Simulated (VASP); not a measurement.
Crystal: CoCN.

```
CELL_PARAMETERS angstrom
1.40199 0.80944 3.60704
-1.40199 0.80944 3.60704
0.00000 -1.61888 3.60704
ATOMIC_POSITIONS crystal
Co 0.99750 0.99750 0.99750
C 0.55512 0.55512 0.55512
N 0.43817 0.43817 0.43817
```

Program: VASP 6.6.1. Alike in all runs: task single point; no spin polarisation; cell as given; cutoff (eV) 600.

Q: Order these runs on this cell by their pressure, lowest first.
A. level PBE; potentials or basis VASP PAW PBE potentials, release 64 (Co, C, N); k mesh 5 × 1 × 2; smearing gaussian 0.1 eV
B. level LDA; potentials or basis VASP PAW LDA potentials, release 64 (Co, C, N); k mesh 4 × 5 × 1; smearing fermi-dirac 0.1 eV
C. level LDA; potentials or basis VASP PAW LDA potentials, release 64 (Co, C, N); k mesh 6 × 6 × 6; smearing gaussian 0.1 eV
D. level PBE; potentials or basis VASP PAW PBE potentials, release 64 (Co, C, N); k mesh 6 × 6 × 6; smearing gaussian 0.029 eV
E. level PBE; potentials or basis VASP PAW PBE potentials, release 64 (Co, C, N); k mesh 3 × 3 × 3; smearing gaussian 0.1 eV

A: C (-16.7 GPa), B (-13.0 GPa), D (-0.7 GPa), E (2.5 GPa), A (4.0 GPa).

Caveats: all runs use coarse meshes; the run has no spin polarisation.

Wall time of the runs with 3 atoms in the input: PBE single point (3 runs), 8.9 to 24 s each; LDA single point (2 runs), 9.8 to 22 s each. They ran on one MPI rank of Intel Xeon 6975P-C. Launch command: `mpirun -np 1 vasp_std > vasp.out`. The times give a sense of scale, and aren't a controlled comparison. The hosts were shared, so the times are rough.
